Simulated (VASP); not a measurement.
Here is a VASP 6.6.1 calculation.

File INCAR:

```
  PREC = Accurate
  ENCUT = 500
  EDIFF = 1E-6
  ISMEAR = 0
  SIGMA = 0.2
  LREAL = F
  LASPH = T
  NELM = 120
  ALGO = Normal
  ISIF = 2
  LWAVE = F
  LCHARG = F
  GGA = PE
  NBANDS = 56
  GGA_COMPAT = F
```

Contents of KPOINTS:

```
regular mesh
0
Gamma
  3 3 3
```

The input POSCAR:

```
Ge6Pd
1.0
    5.3176051981      0.0000000027      0.0000000000
   -2.6588026014      4.6051811875      0.0000000000
    0.0000000000      0.0000000000      5.5525731441
Ge Pd
6 1
Direct
    0.6286133194      0.6286133194      0.2945338769
    0.0000000000      0.6286133194      0.7054661231
    0.6286133194      0.0000000000      0.7054661231
    0.3713866806      0.3713866806      0.7054661231
    0.0000000000      0.3713866806      0.2945338769
    0.3713866806      0.0000000000      0.2945338769
    0.0000000000      0.0000000000      0.0000000000
```

Potentials or basis: VASP PAW PBE potentials, release 64 (Ge_d, Pd).

Launch:

```sh
$ cat potpaw_PBE.64/Ge_d/POTCAR potpaw_PBE.64/Pd/POTCAR > POTCAR
$ mpirun -np 1 vasp_std > vasp.out
```

Q: Predict the largest force.

A: 0.016 eV/Å.

Q: What does it give for the pressure?

A: 0.0 GPa.

Forces in eV/Å, atoms in the order of the input:
```
Ge   0.006  0.010  0.010
Ge  -0.006  0.010 -0.010
Ge   0.012  0.000 -0.010
Ge  -0.006 -0.010 -0.010
Ge   0.006 -0.010  0.010
Ge  -0.012  0.000  0.010
Pd   0.000  0.000  0.000
```

Caveat: the k points lie up to 0.45 Å⁻¹ apart, too coarse for converged energies and pressures of a metal.

The PBE single point behind this (7 atoms in its input) took 68 s of wall time on one MPI rank of Intel Xeon (Emerald Rapids). The host was shared with other jobs.
